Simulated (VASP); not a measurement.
# Ti2C in VASP: a series of runs

The runs below take Ti2C through single point, with r2SCAN.

Everything below comes from runs of VASP 6.6.1. Logs are shortened: lines on timing, memory, paths and dates and some standing lists are left out, and cuts for length are marked.

## (1) The cell of the first run

The structure is cubic, space group Fd-3m (No. 227). Conventional cell: a = 8.261 Å, b = 8.261 Å, c = 8.261 Å, α = 90.00°, β = 90.00°, γ = 90.00°. Ti (site symmetry 3m) has 3 C at 2.05 Å within 2.7 Å. Within 2.7 Å of C (site symmetry -3m) lie 6 Ti at 2.05 Å.

## (2) Single point, r2SCAN (11.74 Å³/atom)

Input file POSCAR:

```
Ti2C
1.0
    0.0000000000      4.1303631538      4.1303631538
    4.1303631538      0.0000000000      4.1303631538
    4.1303631538      4.1303631538      0.0000000000
Ti C
8 4
Direct
    0.8678250559      0.3773916480      0.3773916480
    0.3773916480      0.3773916480      0.3773916480
    0.3773916480      0.3773916480      0.8678250559
    0.8726083520      0.3821749441      0.8726083520
    0.8726083520      0.8726083520      0.8726083520
    0.3821749441      0.8726083520      0.8726083520
    0.8726083520      0.8726083520      0.3821749441
    0.3773916480      0.8678250559      0.3773916480
    0.6250000000      0.6250000000      0.6250000000
    0.1250000000      0.6250000000      0.6250000000
    0.6250000000      0.6250000000      0.1250000000
    0.6250000000      0.1250000000      0.6250000000
```

Input file INCAR.step1:

```
SYSTEM = Ti2C
ALGO = Normal
EDIFF = 1E-4
ENCUT = 520
GGA = PE
ISMEAR = 0
LASPH = .True.
LCHARG = .False.
LREAL = .False.
LWAVE = .True.
NBANDS = 68
NELM = 60
PREC = Accurate
SIGMA = 0.1
```

Input file INCAR.step2:

```
SYSTEM = Ti2C
ALGO = Normal
EDIFF = 1E-6
ENCUT = 520
ISIF = 2
ISMEAR = 0
ISTART = 1
LASPH = .True.
LCHARG = .False.
LMIXTAU = .True.
LREAL = .False.
LWAVE = .False.
METAGGA = R2SCAN
NBANDS = 68
NELM = 60
PREC = Accurate
SIGMA = 0.1
```

Input file KPOINTS:

```
k-points
0
Gamma
  8 8 8
  0 0 0
```

Potentials or basis: VASP PAW PBE potentials, release 64 (Ti_sv, C).

Command:

```sh
cat potpaw_PBE.64/Ti_sv/POTCAR potpaw_PBE.64/C/POTCAR > POTCAR
cp INCAR.step1 INCAR
mpirun -np 1 vasp_std > vasp.out
cp INCAR.step2 INCAR
mpirun -np 1 vasp_std > vasp.out
```

OUTCAR:

```text
SYSTEM = Ti2C
   EDIFF = 1E-6
   ENCUT = 520
   ISIF = 2
   ISMEAR = 0
   ISTART = 1
   LASPH = .True.
   LREAL = .False.
   METAGGA = R2SCAN
   NELM = 60
   PREC = Accurate

 ion  position               nearest neighbor table
   1  0.868  0.377  0.377-  11 2.05  12 2.05   9 2.05   2 2.86   3 2.86   8 2.86
   2  0.377  0.377  0.377-  11 2.05  10 2.05  12 2.05   1 2.86   3 2.86   8 2.86
   3  0.377  0.377  0.868-  10 2.05  12 2.05   9 2.05   1 2.86   2 2.86   8 2.86
   4  0.873  0.382  0.873-  10 2.05  11 2.05   9 2.05   5 2.86   6 2.86   7 2.86
   5  0.873  0.873  0.873-  11 2.05  10 2.05  12 2.05   4 2.86   6 2.86   7 2.86
   6  0.382  0.873  0.873-  11 2.05  12 2.05   9 2.05   4 2.86   5 2.86   7 2.86
   7  0.873  0.873  0.382-  10 2.05  12 2.05   9 2.05   4 2.86   5 2.86   6 2.86
   8  0.377  0.868  0.377-  10 2.05  11 2.05   9 2.05   1 2.86   2 2.86   3 2.86
   9  0.625  0.625  0.625-   1 2.05   4 2.05   6 2.05   8 2.05   7 2.05   3 2.05
  10  0.125  0.625  0.625-   3 2.05   4 2.05   7 2.05   8 2.05   2 2.05   5 2.05
  11  0.625  0.625  0.125-   1 2.05   4 2.05   6 2.05   8 2.05   2 2.05   5 2.05
  12  0.625  0.125  0.625-   1 2.05   3 2.05   6 2.05   7 2.05   2 2.05   5 2.05

  LATTYP: Found a face centered cubic cell.
 ALAT       =     8.2607263076

  Lattice vectors:

 A1 = (   0.0000000000,   4.1303631538,   4.1303631538)
 A2 = (   4.1303631538,   0.0000000000,   4.1303631538)
 A3 = (   4.1303631538,   4.1303631538,   0.0000000000)

Analysis of symmetry for initial positions (statically):
=====================================================================
 Subroutine PRICEL returns:
 Original cell was already a primitive cell.

 Routine SETGRP: Setting up the symmetry group for a
 face centered cubic supercell.

 Subroutine GETGRP returns: Found 48 space group operations
 (whereof 24 operations were pure point group operations)
 out of a pool of 48 trial point group operations.

The static configuration has the point symmetry T_d .
 The point group associated with its full space group is O_h .

Analysis of symmetry for dynamics (positions and initial velocities):
=====================================================================
 Subroutine PRICEL returns:
 Original cell was already a primitive cell.

 Routine SETGRP: Setting up the symmetry group for a
 face centered cubic supercell.

 Subroutine GETGRP returns: Found 48 space group operations
 (whereof 24 operations were pure point group operations)
 out of a pool of 48 trial point group operations.

The dynamic configuration has the point symmetry T_d .
 The point group associated with its full space group is O_h .

 Subroutine INISYM returns: Found 48 space group operations
 (whereof 24 operations are pure point group operations),
 and found     1 'primitive' translations

----------------------------------------------------------------------------------------

                                     Primitive cell

  volume of cell :     140.9272

  direct lattice vectors                    reciprocal lattice vectors
     0.000000000  4.130363154  4.130363154    -0.121054731  0.121054731  0.121054731
     4.130363154  0.000000000  4.130363154     0.121054731 -0.121054731  0.121054731
     4.130363154  4.130363154  0.000000000     0.121054731  0.121054731 -0.121054731

  length of vectors
     5.841215590  5.841215590  5.841215590     0.209672944  0.209672944  0.209672944

  position of ions in fractional coordinates (direct lattice)
     0.867825056  0.377391648  0.377391648
     0.377391648  0.377391648  0.377391648
     0.377391648  0.377391648  0.867825056
     0.872608352  0.382174944  0.872608352
     0.872608352  0.872608352  0.872608352
     0.382174944  0.872608352  0.872608352
     0.872608352  0.872608352  0.382174944
     0.377391648  0.867825056  0.377391648
     0.625000000  0.625000000  0.625000000
     0.125000000  0.625000000  0.625000000
     0.625000000  0.625000000  0.125000000
     0.625000000  0.125000000  0.625000000

  ion indices of the primitive-cell ions
   primitive index   ion index
                 1           1
                 2           2
                 3           3
                 4           4
                 5           5
                 6           6
                 7           7
                 8           8
                 9           9
                10          10
                11          11
                12          12

----------------------------------------------------------------------------------------

 KPOINTS: k-points

Automatic generation of k-mesh.
 Grid dimensions read from file:
 generate k-points for:    8    8    8

 Generating k-lattice:

  Cartesian coordinates                     Fractional coordinates (reciprocal lattice)
    -0.015131841  0.015131841  0.015131841     0.125000000  0.000000000  0.000000000
     0.015131841 -0.015131841  0.015131841     0.000000000  0.125000000  0.000000000
     0.015131841  0.015131841 -0.015131841     0.000000000  0.000000000  0.125000000

  Length of vectors
     0.026209118  0.026209118  0.026209118

  Shift w.r.t. Gamma in fractional coordinates (k-lattice)
     0.000000000  0.000000000  0.000000000

 Subroutine IBZKPT returns following result:
 ===========================================

 Found     29 irreducible k-points:

 Following reciprocal coordinates:
            Coordinates               Weight
  0.000000  0.000000  0.000000      1.000000
  0.125000  0.000000  0.000000      8.000000
  0.250000  0.000000  0.000000      8.000000
  0.375000  0.000000  0.000000      8.000000
  0.500000  0.000000  0.000000      4.000000
  0.125000  0.125000  0.000000      6.000000
[... 16 lines left out ...]
  0.500000  0.250000  0.125000     48.000000
 -0.375000  0.250000  0.125000     24.000000
 [... further k-points ...]
   k-points           NKPTS =     29   k-points in BZ     NKDIM =     29   number of bands    NBANDS=     68
   number of dos      NEDOS =    301   number of ions     NIONS =     12
   total plane-waves  NPLWV = 110592
   dimension x,y,z NGX =    48 NGY =   48 NGZ =   48
   dimension x,y,z NGXF=    96 NGYF=   96 NGZF=   96
   ions per type =               8   4
   NGX,Y,Z   is equivalent  to a cutoff of  13.66, 13.66, 13.66 a.u.
   NGXF,Y,Z  is equivalent  to a cutoff of  27.32, 27.32, 27.32 a.u.
 SYSTEM =  Ti2C
   PREC   = accura    normal or accurate (medium, high low for compatibility)
   ISTART =      1    job   : 0-new  1-cont  2-samecut
   ICHARG =      0    charge: 1-file 2-atom 10-const
   ISPIN  =      1    spin polarized calculation?
   LNONCOLLINEAR =      F non collinear calculations
   LSORBIT =      F    spin-orbit coupling
   LASPH  =      T    aspherical Exc in radial PAW
   ENCUT  =  520.0 eV  38.22 Ry    6.18 a.u.  10.86 10.86 10.86*2*pi/ulx,y,z
   NELM   =     60;   NELMIN=  2; NELMDL=  0     # of ELM steps
   EDIFF  = 0.1E-05   stopping-criterion for ELM
   LREAL  =      F    real-space projection
   EDIFFG = 0.1E-04   stopping-criterion for IOM
   NSW    =      0    number of steps for IOM
   IBRION =     -1    ionic relax: 0-MD 1-quasi-New 2-CG
   NFREE  =      0    steps in history (QN), initial steepest desc. (CG)
   ISIF   =      2    stress and relaxation
   ISYM   =      2    0-nonsym 1-usesym 2-fastsym
   POTIM  = 0.5000    time-step for ionic-motion
   TEBEG  =    0.0;   TEEND  =   0.0 temperature during run
   PSTRESS=    0.0 pullay stress
   NELECT =     112.0000    total number of electrons
   NUPDOWN=      -1.0000    fix difference up-down
   EMIN   =  10.00;   EMAX   =-10.00  energy-range for DOS
   EFERMI =   0.00;   METHOD = LEGACY
   ISMEAR =     0;   SIGMA  =   0.10  broadening in eV -4-tet -1-fermi 0-gaus
   EFERMI_NEDOS =   21; number of points for ismear=-14 and -15
   IALGO  =     38    algorithm
   IMIX   =      4    mixing-type and parameters
     AMIX     =   0.40;   BMIX     =  1.00
     AMIX_MAG =   1.60;   BMIX_MAG =  1.00
  volume/ion in A,a.u.               =      11.74        79.25
  Fermi-wavevector in a.u.,A,eV,Ry     =   1.516408  2.865595 31.286486  2.299492
  Thomas-Fermi vector in A             =   2.625801
   LORBIT       =      0    0 simple, 1 ext, 2 COOP (PROOUT), +10 PAW based schemes
   METAGGA = R2SCAN    functional components
   LHFCALC =     F    Hartree Fock is set to
   AEXX    =    0.0000 exact exchange contribution
   IVDW    =     0    specifies the selected vdW correction
   LEPSILON=     F    determine dielectric tensor
   LRPA    =     F    only Hartree local field effects (RPA)
 non-spin polarized calculation
 Gauss-broadening in eV      SIGMA  =   0.10
  energy-cutoff  :      520.00
  volume of cell :      140.93
 maximum number of plane-waves:      3828
 NGX is ok and might be reduce to    48

 number of electron     111.9999999 magnetization

 Free energy of the ion-electron system (eV)
  ---------------------------------------------------
  ext. energy  EPLUGINS =         0.00000000
  ---------------------------------------------------
  free energy    TOTEN  =      -150.99333033 eV

  energy without entropy =     -150.96717457  energy(sigma->0) =     -150.98025245

 E-fermi :   9.6903     XC(G=0): -13.3757

 val. band max:        9.6816284142   @ k =   0.2500   0.0000   0.0000
 cond. band min:       9.7126308983   @ k =   0.2500   0.2500   0.0000
 fundamental gap:      0.0310024840
 Fermi energy:         9.6902608017

 k-point     1 :       0.0000    0.0000    0.0000
  band No.  band energies     occupation
      1     -49.1345      2.00000
      2     -49.0021      2.00000
      3     -48.9992      2.00000
      4     -48.9992      2.00000
      5     -48.9992      2.00000
      6     -48.9558      2.00000
[... 60 lines left out ...]
     67      13.2205      0.00000
     68      13.2236      0.00000

 k-point     2 :       0.1250    0.0000    0.0000
  band No.  band energies     occupation
      1     -49.1298      2.00000
      2     -49.0054      2.00000
      3     -48.9995      2.00000
      4     -48.9975      2.00000
      5     -48.9975      2.00000
      6     -48.9574      2.00000
[... 60 lines left out ...]
     67      12.9971      0.00000
     68      13.1267      0.00000

 k-point     3 :       0.2500    0.0000    0.0000
  band No.  band energies     occupation
      1     -49.1158      2.00000
      2     -49.0198      2.00000
      3     -48.9959      2.00000
      4     -48.9929      2.00000
      5     -48.9929      2.00000
      6     -48.9622      2.00000
[... 1480 lines left out ...]
     67      12.3347      0.00000
     68      12.4833      0.00000

 k-point    24 :      -0.3750    0.2500    0.1250
  band No.  band energies     occupation
      1     -49.0681      2.00000
      2     -49.0497      2.00000
      3     -49.0075      2.00000
      4     -48.9962      2.00000
      5     -48.9771      2.00000
      6     -48.9720      2.00000
[... 60 lines left out ...]
     67      12.3972      0.00000
     68      12.6317      0.00000

 [... further k-points ...]

------------------------ aborting loop because EDIFF is reached ----------------------------------------

  FORCE on cell =-STRESS in cart. coord.  units (eV):
  Direction    XX          YY          ZZ          XY          YZ          ZX
  --------------------------------------------------------------------------------------
  -------------------------------------------------------------------------------------
  Total       22.3454858     22.3454858     22.3454858      0.0000000     -0.0000000      0.0000000
  in kB      254.0420883    254.0420883    254.0420883      0.0000000     -0.0000000      0.0000000
  external PRESSURE =     254.0420883 kB  Pullay stress =       0.0000000 kB

 VOLUME and BASIS-vectors are now :
 -----------------------------------------------------------------------------
  energy-cutoff  :      520.00
  volume of cell :      140.93
      direct lattice vectors                 reciprocal lattice vectors
     0.000000000  4.130363154  4.130363154    -0.121054731  0.121054731  0.121054731
     4.130363154  0.000000000  4.130363154     0.121054731 -0.121054731  0.121054731
     4.130363154  4.130363154  0.000000000     0.121054731  0.121054731 -0.121054731

 POSITION                                       TOTAL-FORCE (eV/Angst)
 -----------------------------------------------------------------------------------
      3.11753      5.14320      5.14320        -0.056777      0.056777      0.056777
      3.11753      3.11753      3.11753        -0.056777     -0.056777     -0.056777
      5.14320      5.14320      3.11753         0.056777      0.056777     -0.056777
      5.18271      7.20838      5.18271        -0.056777      0.056777     -0.056777
      7.20838      7.20838      7.20838         0.056777      0.056777      0.056777
      7.20838      5.18271      5.18271         0.056777     -0.056777     -0.056777
      5.18271      5.18271      7.20838        -0.056777     -0.056777      0.056777
      5.14320      3.11753      5.14320         0.056777     -0.056777      0.056777
      5.16295      5.16295      5.16295         0.000000      0.000000      0.000000
      5.16295      3.09777      3.09777         0.000000      0.000000      0.000000
      3.09777      3.09777      5.16295         0.000000      0.000000      0.000000
      3.09777      5.16295      3.09777         0.000000      0.000000      0.000000
 -----------------------------------------------------------------------------------
    total drift:                                0.000000     -0.000000      0.000000

  FREE ENERGIE OF THE ION-ELECTRON SYSTEM (eV)
  ---------------------------------------------------
  free  energy   TOTEN  =      -150.9933303297 eV

  energy  without entropy=     -150.9671745659  energy(sigma->0) =     -150.98025245
```

Run time: 44 min. Hardware: 1 thread of Intel Xeon 8259CL, shared host; peak memory 0.48 GiB.

Results:

| Item | Value |
| --- | --- |
| Free energy | -150.9933 eV |
| Pressure | 25.4 GPa |
| Largest force | 0.098 eV/Å |
| Band gap on the k mesh | zero (bands 56 and 57 overlap by 0.40 eV) |

Forces in eV/Å, atoms in the order of the input:
```
Ti  -0.057  0.057  0.057
Ti  -0.057 -0.057 -0.057
Ti   0.057  0.057 -0.057
Ti  -0.057  0.057 -0.057
Ti   0.057  0.057  0.057
Ti   0.057 -0.057 -0.057
Ti  -0.057 -0.057  0.057
Ti   0.057 -0.057  0.057
C    0.000  0.000  0.000
C    0.000  0.000  0.000
C    0.000  0.000  0.000
C    0.000  0.000  0.000
```

Levels at points of the mesh, in eV from the Fermi level:
```
           k point  band 53  band 54  band 55  band 56  band 57  band 58  band 59  band 60
(0.00, 0.00, 0.00)    -0.98    -0.98    -0.98     0.26     0.93     0.93     0.93     1.57
(0.50, 0.00, 0.00)    -1.01    -0.80    -0.80    -0.25     0.16     0.97     0.97     1.01
(0.50, 0.50, 0.00)    -0.69    -0.69    -0.47    -0.47     0.32     0.32     0.42     0.42
```

Caveat: the cell stands under pressure; the PAW data sets were made with another functional, which shifts forces and pressure a little.

## (3) Single point, r2SCAN (biaxial strain in the a-b plane: -1.5 %)

Input file POSCAR:

```
Ti2C
1.0
    0.0000000000      4.2455136770      4.2455136770
    4.2455136770      0.0000000000      4.2455136770
    4.3144763357      4.3144763357     -0.0689626587
Ti C
8 4
Direct
    0.8560534348      0.3813155217      0.3813155217
    0.3813155217      0.3813155217      0.3813155217
    0.3813155217      0.3813155217      0.8560534348
    0.8686844783      0.3939465652      0.8686844783
    0.8686844783      0.8686844783      0.8686844783
    0.3939465652      0.8686844783      0.8686844783
    0.8686844783      0.8686844783      0.3939465652
    0.3813155217      0.8560534348      0.3813155217
    0.6250000000      0.6250000000      0.6250000000
    0.1250000000      0.6250000000      0.6250000000
    0.6250000000      0.6250000000      0.1250000000
    0.6250000000      0.1250000000      0.6250000000
```

Input file INCAR.step1:

```
SYSTEM = Ti2C
PREC     = Accurate       ! precision mode
ENCUT    = 520            ! plane-wave cutoff, eV
ISMEAR   = 0              ! smearing method
SIGMA    = 0.1            ! smearing width, eV
LREAL    = .False.        ! projectors in reciprocal space
LASPH    = .True.         ! aspherical terms in the spheres
NELM     = 100            ! most SCF steps
NBANDS   = 68             ! bands
GGA      = PE             ! functional
ALGO     = Normal         ! electronic algorithm
EDIFF    = 1E-4           ! SCF threshold, eV
LWAVE    = .True.         ! write WAVECAR
LCHARG   = .False.        ! write CHGCAR
KPAR     = 4
```

Input file INCAR.step2:

```
SYSTEM = Ti2C
PREC     = Accurate       ! precision mode
ENCUT    = 520            ! plane-wave cutoff, eV
EDIFF    = 1E-7           ! SCF threshold, eV
ISMEAR   = 0              ! smearing method
SIGMA    = 0.1            ! smearing width, eV
LREAL    = .False.        ! projectors in reciprocal space
LASPH    = .True.         ! aspherical terms in the spheres
NELM     = 100            ! most SCF steps
ALGO     = Normal         ! electronic algorithm
ISIF     = 2              ! what is computed and relaxed
LWAVE    = .False.        ! write WAVECAR
LCHARG   = .False.        ! write CHGCAR
METAGGA  = R2SCAN         ! meta-GGA
LMIXTAU  = .True.       
NBANDS   = 68             ! bands
ISTART   = 1            
KPAR     = 4
```

Input file KPOINTS:

```
Automatic mesh
0
Gamma
  8 8 8
  0 0 0
```

Potentials or basis: VASP PAW PBE potentials, release 64 (Ti_sv, C).

Command:

```sh
cat potpaw_PBE.64/Ti_sv/POTCAR potpaw_PBE.64/C/POTCAR > POTCAR
cp INCAR.step1 INCAR
mpirun -np 4 vasp_std > vasp.out
cp INCAR.step2 INCAR
mpirun -np 4 vasp_std > vasp.out
```

It took 41 min on 4 MPI ranks of Oxide Virtual Turin-like, shared host; peak memory 0.69 GiB.

Results (log left out):

| Quantity | Value |
| --- | --- |
| Free energy | -152.2732 eV |
| Pressure | 5.0 GPa |
| Largest force | 0.416 eV/Å |
| Band gap on the k mesh | zero (bands 56 and 57 overlap by 0.28 eV) |

Forces in eV/Å, atoms in the order of the input:
```
Ti  -0.212  0.288  0.212
Ti  -0.212 -0.212 -0.288
Ti   0.076  0.076 -0.076
Ti  -0.288  0.212 -0.212
Ti   0.212  0.212  0.288
Ti   0.212 -0.288 -0.212
Ti  -0.076 -0.076  0.076
Ti   0.288 -0.212  0.212
C    0.000  0.000  0.000
C    0.000  0.000  0.000
C    0.000  0.000  0.000
C    0.000  0.000  0.000
```

Stress tensor (GPa, compression positive):
```
 5.02 -2.28  2.28
-2.28  5.02  2.28
 2.28  2.28  5.02
```

Levels at points of the mesh, in eV from the Fermi level:
```tsv
k point	band 54	band 55	band 56	band 57	band 58	band 59
(0.00, 0.00, 0.00)	-0.81	-0.81	0.19	0.71	0.94	0.94
(0.50, 0.00, 0.00)	-0.74	-0.67	-0.22	0.44	0.75	0.79
(0.50, 0.50, 0.00)	-0.59	-0.49	-0.49	0.37	0.42	0.51
(0.00, 0.00, 0.50)	-0.76	-0.76	-0.32	0.30	0.84	0.84
```

Caveat: the cell differs from its parent crystal (biaxial strain in the a-b plane: -1.5 %); the cell stands under pressure; the PAW data sets were made with another functional, which shifts forces and pressure a little.

The gap in the log of VASP goes by the Fermi energy; the results here count the filled bands.